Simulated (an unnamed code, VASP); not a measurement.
InPd: VASP beside the unnamed code

INCAR

```
SYSTEM = InPd
PREC = Accurate
ENCUT = 520
EDIFF = 1E-6
ISMEAR = 0
SIGMA = 0.15
LREAL = .FALSE.
LASPH = .TRUE.
NELM = 60
ALGO = Fast
ISIF = 2
LWAVE = .FALSE.
LCHARG = .FALSE.
GGA = PE
NBANDS = 18
```

Contents of KPOINTS:

```
regular mesh
0
G
  14 14 14
  0 0 0
```

The input POSCAR:

```
InPd
1.0
    3.1895793701      0.0000000000      0.0000000000
    0.0000000000      3.1895793701      0.0000000000
    0.0000000000      0.0000000000      3.5366320477
In Pd
1 1
Direct
   -0.0053840416      0.0000000000      0.0000000000
    0.5058089164      0.5000000000      0.5000000000
```

Input for the unnamed code:

```yaml
crystal:
  lattice:
    - [3.1895793701, 0.0, 0.0]
    - [0.0, 3.1895793701, 0.0]
    - [0.0, 0.0, 3.5366320477]
  atoms:
    - { symbol: In, position: [-0.0053840416, 0.0, 0.0] }
    - { symbol: Pd, position: [0.5058089164, 0.5, 0.5] }
basis:
  ecutwfc: 420
kpoints:
  mp_grid: { grid: [14, 14, 14] }
hamiltonian:
  xc: pbe
scf:
  occupations: { method: gaussian, width: 0.15 }
output:
  forces: true
  stress: true
  eigenvalues: true
```

Change from the starting cell: mode 4 frozen in at -0.019 Å, strain +e along z and -e/2 along x and y +0.0700.

Alike in both runs: task single point; functional PBE; k mesh 14 × 14 × 14; occupations gaussian, width 0.15 eV; no spin polarisation.

|  | VASP | unnamed code |
| --- | --- | --- |
| version | VASP 6.6.1 | unnamed code |
| potentials or method | VASP PAW PBE potentials, release 64 (In_d, Pd) | scalar-relativistic, plane waves, PAW |
| plane-wave cutoff (eV) | 520 | 420 |
| valence electrons in the cell | 23 | 31 |

The unnamed code gave:

| Quantity | Value |
| --- | --- |
| gap on the k mesh at the Fermi level (eV) | none |
| pressure (GPa) | 0.6 |
| traceless stress, the component that is largest in VASP (GPa) | -1.63 |
| rms of the force components (eV/Å) | 0.065 |

**Question.** Estimate VASP's values.

**Answer.** gap on the k mesh at the Fermi level (eV): none; pressure (GPa): 0.6; traceless stress, the component that is largest in VASP (GPa): -1.62; rms of the force components (eV/Å): 0.066.

Atom by atom the forces differ by 0.001 eV/Å (rms over components). A gap of «none» marks a metal or a gap that the smearing closes. VASP's potentials hold 23 valence electrons a cell and the unnamed code's 31, so a difference there can come from the potentials and not from the codes.

Time and hardware:

- unnamed code: 13 s of wall time on 1 thread of an Intel Xeon 6975P-C (Granite Rapids), started by `dft run input.yaml --threads 1 --pin off --max-ram 2048MiB --backend cpu --events-out ev --progress --plain --runs-dir out`.

Each time is that of a single run on a host shared with other jobs, which can slow it. A time includes anything else that the run computed. The unnamed code was a development build.
